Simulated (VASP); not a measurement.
# Si16C17 (a cell with a defect) in VASP: single point with LDA

Aim: the single point of Si16C17 (a cell with a defect) with LDA.

Program: VASP 6.6.1. These are calculated values, not measurements. Logs are shortened: lines on timing, memory, paths and dates and some standing lists are left out, and cuts for length are marked.

**1. The cell of the first run**

The cell holds a defect, 33 atoms: a = 6.188 Å, b = 6.188 Å, c = 10.129 Å, α = 90.00°, β = 90.00°, γ = 120.00°.

**2. Single point, LDA**

Input file INCAR:

```
PREC = Accurate
ENCUT = 520
EDIFF = 1E-6
ISMEAR = -1
SIGMA = 0.01
LREAL = Auto
LASPH = True
NELM = 120
ALGO = Normal
ISIF = 2
LWAVE = False
LCHARG = False
NBANDS = 88
GGA_COMPAT = False
```

Input file KPOINTS:

```
Automatic mesh
0
Gamma
  1 1 1
  0.25 0.25 0.25
```

Input file POSCAR:

```
Si16C17
1.0
    6.1879230256      0.0000000581      0.0000000000
   -3.0939615631      5.3588985078      0.0000000000
    0.0000000000      0.0000000000     10.1287833594
Si C
16 17
Direct
    0.3300099971      0.1557769020      0.9401658984
    0.1572818428      0.3255494443      0.4282720682
   -0.0041193766     -0.0097453809      0.6864411207
    0.0006752469      0.0038348691      0.1842336408
    0.3281388221      0.6641437012      0.9436946012
    0.1664220981      0.8329748720      0.4333633625
   -0.0035861665      0.4900243207      0.6888839909
    0.0001144208      0.5012489013      0.1853749318
    0.8318940124      0.1609075166      0.9366655070
    0.6690705854      0.3236388640      0.4265854244
    0.4987927954     -0.0145400100      0.6853929906
    0.5019491955      0.0046289241      0.1836338902
    0.8397789822      0.6655059775      0.9431223084
    0.6706820957      0.8444238540      0.4326406093
    0.4949218140      0.4875897111      0.7334493353
    0.5049545266      0.5095479198      0.1885650000
    0.3284233399      0.1459516023      0.7555099303
    0.1652422550      0.3364112378      0.2445415128
    0.0074830799      0.0016182017      0.4977246764
    0.0000011721     -0.0009106967      0.0004846707
    0.3203380778      0.6596931164      0.7611421122
    0.1661560960      0.8362651463      0.2467076265
    0.0006622653      0.4977435418      0.4992549566
   -0.0028562443      0.4933726620      0.0025929772
    0.8311710543      0.1561812853      0.7493811834
    0.6689538231      0.3368092331      0.2431144650
    0.4969867589      0.0019104167      0.4972197819
    0.4998729454     -0.0020685311      0.0003371370
    0.8457475667      0.6632103030      0.7589360584
    0.6733801808      0.8514553477      0.2425930521
    0.5086214565      0.5005439155      0.4523519560
    0.4997806151      0.4973183686      0.0000846272
    0.5502232831      0.6092012369      0.5768404629
```

Potentials or basis: VASP PAW LDA potentials, release 64 (Si, C).

Run with:

```
$ cat potpaw_LDA.64/Si/POTCAR potpaw_LDA.64/C/POTCAR > POTCAR
$ mpirun -np 1 vasp_std > vasp.out
```

OUTCAR:

```text
PREC = Accurate
   ENCUT = 520
   EDIFF = 1E-6
   ISMEAR = -1
   LREAL = Auto
   LASPH = True
   NELM = 120
   ISIF = 2

 ion  position               nearest neighbor table
   1  0.330  0.156  0.940-  28 1.86  17 1.87  20 1.87  32 1.93  15 2.75  12 3.01  13 3.03   5 3.04
                             4 3.04   9 3.09   9 3.10   3 3.13
   2  0.157  0.326  0.428-  18 1.86  19 1.87  31 1.90  23 1.90  14 2.99   4 3.01  10 3.02   8 3.04
                            16 3.06   6 3.08   6 3.11
   3  0.996  0.990  0.686-  25 1.88  29 1.90  19 1.91  17 1.92  11 3.06   7 3.09   7 3.10   9 3.10
                            14 3.11   6 3.11  15 3.12  11 3.13  13 3.13   1 3.13  15 3.14
   4  0.001  0.004  0.184-  30 1.85  20 1.86  18 1.88  22 1.89   2 3.01   1 3.04  13 3.04   9 3.06
                            16 3.06  14 3.08   8 3.08  12 3.09  12 3.10   6 3.10   8 3.11  16 3.13
   5  0.328  0.664  0.944-  21 1.85  24 1.87  28 1.88  32 1.90  15 2.81   8 3.01  13 3.03   1 3.04
                            12 3.04  16 3.05   9 3.09   9 3.10  11 3.13   7 3.13
   6  0.166  0.833  0.433-  19 1.87  27 1.89  22 1.89  23 1.92  10 3.07   2 3.08   8 3.08  14 3.09
                             4 3.10  12 3.10  14 3.10   3 3.11   2 3.11  11 3.11  10 3.12
   7  0.996  0.490  0.689-  29 1.88  21 1.88  25 1.89  23 1.92   9 3.07  11 3.09   3 3.09   3 3.10
                            11 3.10  15 3.13  15 3.13  13 3.13   5 3.13
   8  0.000  0.501  0.185-  24 1.85  18 1.87  26 1.87  22 1.90  13 3.01   5 3.01  10 3.02   2 3.04
                             6 3.08  12 3.08   4 3.08  16 3.09  16 3.10   4 3.11   9 3.11  12 3.11
   9  0.832  0.161  0.937-  20 1.88  28 1.89  25 1.90  24 1.90   4 3.06  12 3.06   7 3.07   1 3.09
                            13 3.09   5 3.09   5 3.10   1 3.10  13 3.10   3 3.10  11 3.11   8 3.11
  10  0.669  0.324  0.427-  31 1.83  26 1.86  27 1.87  23 1.92  14 2.97  12 3.00   2 3.02   8 3.02
                            16 3.06   6 3.07   6 3.12
  11  0.499  0.985  0.685-  25 1.90  27 1.91  21 1.91  17 1.91   3 3.06  14 3.06   7 3.09   7 3.10
                            15 3.11   9 3.11   6 3.11   3 3.13   5 3.13
  12  0.502  0.005  0.184-  30 1.84  28 1.86  26 1.88  22 1.91  10 3.00   1 3.01   5 3.04   9 3.06
                            16 3.07  14 3.08   8 3.08   4 3.09   4 3.10   6 3.10   8 3.11  16 3.12
  13  0.840  0.666  0.943-  29 1.87  24 1.87  20 1.88  32 1.91  15 2.82   8 3.01   5 3.03   1 3.03
                             4 3.04  16 3.07   9 3.09   9 3.10   3 3.13   7 3.13
  14  0.671  0.844  0.433-  31 1.85  27 1.89  19 1.92  30 1.93  33 1.93  10 2.97   2 2.99  16 3.05
                            11 3.06   4 3.08  12 3.08   6 3.09   6 3.10   3 3.11
  15  0.495  0.488  0.733-  33 1.72  17 1.84  21 1.88  29 1.90   1 2.75   5 2.81  13 2.82  11 3.11
                             3 3.12   7 3.13   7 3.13   3 3.14
  16  0.505  0.510  0.189-  26 1.89  18 1.91  32 1.91  30 1.91   5 3.05  14 3.05  10 3.06   2 3.06
                             4 3.06  13 3.07  12 3.07   8 3.09   8 3.10  12 3.12   4 3.13
  17  0.328  0.146  0.756-  15 1.84   1 1.87  11 1.91   3 1.92
  18  0.165  0.336  0.245-   2 1.86   8 1.87   4 1.88  16 1.91
  19  0.007  0.002  0.498-   6 1.87   2 1.87   3 1.91  14 1.92
  20  0.000  0.999  0.000-   4 1.86   1 1.87  13 1.88   9 1.88
  21  0.320  0.660  0.761-   5 1.85  15 1.88   7 1.88  11 1.91
  22  0.166  0.836  0.247-   6 1.89   4 1.89   8 1.90  12 1.91
[... 8 lines left out ...]
  31  0.509  0.501  0.452-  33 1.39  10 1.83  14 1.85   2 1.90
  32  0.500  0.497  0.000-   5 1.90  16 1.91  13 1.91   1 1.93
  33  0.550  0.609  0.577-  31 1.39  15 1.72  14 1.93

  LATTYP: Found a hexagonal cell.
 ALAT       =     6.1879230256
 C/A-ratio  =     1.6368631797

  Lattice vectors:

 A1 = (   6.1879230256,   0.0000000581,   0.0000000000)
 A2 = (  -3.0939615631,   5.3588985078,   0.0000000000)
 A3 = (   0.0000000000,   0.0000000000,  10.1287833594)

Analysis of symmetry for initial positions (statically):
=====================================================================
 Subroutine PRICEL returns:
 Original cell was already a primitive cell.

 Routine SETGRP: Setting up the symmetry group for a
 hexagonal supercell.

 Subroutine GETGRP returns: Found  1 space group operations
 (whereof  1 operations were pure point group operations)
 out of a pool of 24 trial point group operations.

The static configuration has the point symmetry C_1 .

Analysis of symmetry for dynamics (positions and initial velocities):
=====================================================================
 Subroutine PRICEL returns:
 Original cell was already a primitive cell.

 Routine SETGRP: Setting up the symmetry group for a
 hexagonal supercell.

 Subroutine GETGRP returns: Found  1 space group operations
 (whereof  1 operations were pure point group operations)
 out of a pool of 24 trial point group operations.

The dynamic configuration has the point symmetry C_1 .

 Subroutine INISYM returns: Found  1 space group operations
 (whereof  1 operations are pure point group operations),
[... 100 lines left out ...]
     0.000000000  0.000000000  0.098728541     0.000000000  0.000000000  1.000000000

  Length of vectors
     0.186605511  0.186605511  0.098728541

  Shift w.r.t. Gamma in fractional coordinates (k-lattice)
     0.250000000  0.250000000  0.250000000

 Subroutine IBZKPT returns following result:
 ===========================================

 Found      6 irreducible k-points:

 Following reciprocal coordinates:
            Coordinates               Weight
  0.250000  0.250000  0.250000      2.000000
 -0.250000  0.500000  0.250000      2.000000
  0.500000  0.250000  0.250000      2.000000
 -0.250000 -0.250000  0.250000      2.000000
  0.250000  0.500000  0.250000      2.000000
  0.500000 -0.250000  0.250000      2.000000
   k-points           NKPTS =      6   k-points in BZ     NKDIM =      6   number of bands    NBANDS=     88
   number of dos      NEDOS =    301   number of ions     NIONS =     33
   total plane-waves  NPLWV = 184320
   dimension x,y,z NGX =    48 NGY =   48 NGZ =   80
   dimension x,y,z NGXF=    96 NGYF=   96 NGZF=  160
   ions per type =              16  17
   NGX,Y,Z   is equivalent  to a cutoff of  12.90, 12.90, 13.13 a.u.
   NGXF,Y,Z  is equivalent  to a cutoff of  25.79, 25.79, 26.26 a.u.
 SYSTEM =  unknown system
   PREC   = accura    normal or accurate (medium, high low for compatibility)
   ISTART =      0    job   : 0-new  1-cont  2-samecut
   ICHARG =      2    charge: 1-file 2-atom 10-const
   ISPIN  =      1    spin polarized calculation?
   LNONCOLLINEAR =      F non collinear calculations
   LSORBIT =      F    spin-orbit coupling
   LASPH  =      T    aspherical Exc in radial PAW
   ENCUT  =  520.0 eV  38.22 Ry    6.18 a.u.  11.51 11.51 18.83*2*pi/ulx,y,z
   NELM   =    120;   NELMIN=  2; NELMDL= -5     # of ELM steps
   EDIFF  = 0.1E-05   stopping-criterion for ELM
   LREAL  =      T    real-space projection
   EDIFFG = 0.1E-04   stopping-criterion for IOM
   NSW    =      0    number of steps for IOM
   IBRION =     -1    ionic relax: 0-MD 1-quasi-New 2-CG
   NFREE  =      0    steps in history (QN), initial steepest desc. (CG)
   ISIF   =      2    stress and relaxation
   ISYM   =      2    0-nonsym 1-usesym 2-fastsym
   POTIM  = 0.5000    time-step for ionic-motion
   TEBEG  =    0.0;   TEEND  =   0.0 temperature during run
   PSTRESS=    0.0 pullay stress
   NELECT =     132.0000    total number of electrons
   NUPDOWN=      -1.0000    fix difference up-down
   EMIN   =  10.00;   EMAX   =-10.00  energy-range for DOS
   EFERMI =   0.00;   METHOD = LEGACY
   ISMEAR =    -1;   SIGMA  =   0.01  broadening in eV -4-tet -1-fermi 0-gaus
   EFERMI_NEDOS =   21; number of points for ismear=-14 and -15
   IALGO  =     38    algorithm
   IMIX   =      4    mixing-type and parameters
     AMIX     =   0.40;   BMIX     =  1.00
     AMIX_MAG =   1.60;   BMIX_MAG =  1.00
  volume/ion in A,a.u.               =      10.18        68.68
  Fermi-wavevector in a.u.,A,eV,Ry     =   1.199150  2.266065 19.564648  1.437961
  Thomas-Fermi vector in A             =   2.335020
   LORBIT       =      0    0 simple, 1 ext, 2 COOP (PROOUT), +10 PAW based schemes
   GGA     = CA    functional components
   LHFCALC =     F    Hartree Fock is set to
   AEXX    =    0.0000 exact exchange contribution
   IVDW    =     0    specifies the selected vdW correction
   LEPSILON=     F    determine dielectric tensor
   LRPA    =     F    only Hartree local field effects (RPA)
 non-spin polarized calculation
  energy-cutoff  :      520.00
  volume of cell :      335.88
 maximum number of plane-waves:      9024
 NGX is ok and might be reduce to    48

 number of electron     131.9999999 magnetization

 Free energy of the ion-electron system (eV)
  ---------------------------------------------------
  ext. energy  EPLUGINS =         0.00000000
  ---------------------------------------------------
  free energy    TOTEN  =      -275.20895873 eV

  energy without entropy =     -275.20895873  energy(sigma->0) =     -275.20895873

 E-fermi :   9.6374     XC(G=0): -11.6035

 val. band max:        9.3973898504   @ k =   0.2500   0.5000   0.2500
 cond. band min:       9.9500865038   @ k =   0.5000   0.2500   0.2500
 fundamental gap:      0.5526966533
 Fermi energy:         9.6373592131

 k-point     1 :       0.2500    0.2500    0.2500
  band No.  band energies     occupation
      1      -7.3552      2.00000
      2      -6.3003      2.00000
      3      -5.7035      2.00000
      4      -5.4445      2.00000
      5      -5.2014      2.00000
      6      -4.9217      2.00000
[... 475 lines left out ...]
     77      13.4160      0.00000
     78      13.5806      0.00000
 [bands above 78 left out]

------------------------ aborting loop because EDIFF is reached ----------------------------------------

  FORCE on cell =-STRESS in cart. coord.  units (eV):
  Direction    XX          YY          ZZ          XY          YZ          ZX
  --------------------------------------------------------------------------------------
  -------------------------------------------------------------------------------------
  Total      -12.1815122    -13.2819399     17.9738644     -2.2958451     -5.1858930     -0.6013042
  in kB      -58.1077512    -63.3569665     85.7381925    -10.9515462    -24.7375345     -2.8683168
  external PRESSURE =     -11.9088417 kB  Pullay stress =       0.0000000 kB

 VOLUME and BASIS-vectors are now :
 -----------------------------------------------------------------------------
  energy-cutoff  :      520.00
  volume of cell :      335.88
      direct lattice vectors                 reciprocal lattice vectors
     6.187923026  0.000000058  0.000000000     0.161605112  0.093302757  0.000000000
    -3.093961563  5.358898508  0.000000000    -0.000000002  0.186605511  0.000000000
     0.000000000  0.000000000 10.128783359     0.000000000  0.000000000  0.098728541

 POSITION                                       TOTAL-FORCE (eV/Angst)
 -----------------------------------------------------------------------------------
      1.56011      0.83479      9.52274        -0.087632      0.043250     -0.014513
     -0.03399      1.74459      4.33787         0.355671     -0.013326     -0.038166
      3.09862      5.30667      6.95281         0.062673     -0.064670     -0.091748
     -0.00769      0.02055      1.86606        -0.098729      0.112278     -0.023525
     -0.02434      3.55908      9.55848        -0.076351      0.091146      0.019791
     -1.54739      4.46383      4.38944         0.096249     -0.007499     -0.007626
[... 25 lines left out ...]
      1.55392      2.66508      0.00086         0.046770     -0.053179      0.012181
      1.51989      3.26465      5.84269         0.354589     -0.062331     -0.221317
 -----------------------------------------------------------------------------------
    total drift:                               -0.009646      0.011689      0.002508

  FREE ENERGIE OF THE ION-ELECTRON SYSTEM (eV)
  ---------------------------------------------------
  free  energy   TOTEN  =      -275.2089587315 eV

  energy  without entropy=     -275.2089587315  energy(sigma->0) =     -275.20895873
```

Wall time 5.5 min (1 thread of Intel Xeon (Emerald Rapids), shared host); peak memory 0.38 GiB.

Results:

- Free energy: -275.2090 eV
- Pressure: -1.2 GPa
- Largest force: 0.848 eV/Å
- Band gap on the k mesh: 0.55 eV

Forces on the atoms (eV/Å):
```
Si  -0.088  0.043 -0.015
Si   0.356 -0.013 -0.038
Si   0.063 -0.065 -0.092
Si  -0.099  0.112 -0.024
Si  -0.076  0.091  0.020
Si   0.096 -0.007 -0.008
Si   0.070 -0.083 -0.012
Si  -0.033  0.056 -0.018
Si  -0.093  0.061 -0.011
Si   0.210 -0.117  0.037
Si   0.081  0.014  0.063
Si  -0.089  0.047 -0.043
Si  -0.106  0.054 -0.073
Si   0.313  0.007  0.013
Si   0.124  0.035 -0.133
Si  -0.164  0.052 -0.037
C   -0.219  0.103  0.034
C    0.136 -0.028 -0.032
C   -0.225  0.120  0.034
C    0.108 -0.085  0.044
C   -0.074  0.115  0.031
C    0.173 -0.079  0.011
C   -0.051  0.054 -0.042
C    0.072 -0.019 -0.034
C   -0.117  0.065  0.000
C    0.186 -0.172  0.046
C   -0.109  0.039 -0.096
C    0.072 -0.053  0.057
C   -0.290 -0.076  0.180
C    0.173 -0.114  0.072
C   -0.802 -0.041  0.274
C    0.047 -0.053  0.012
C    0.355 -0.062 -0.221
```

Caveat: the k points lie up to 0.59 Å⁻¹ apart.
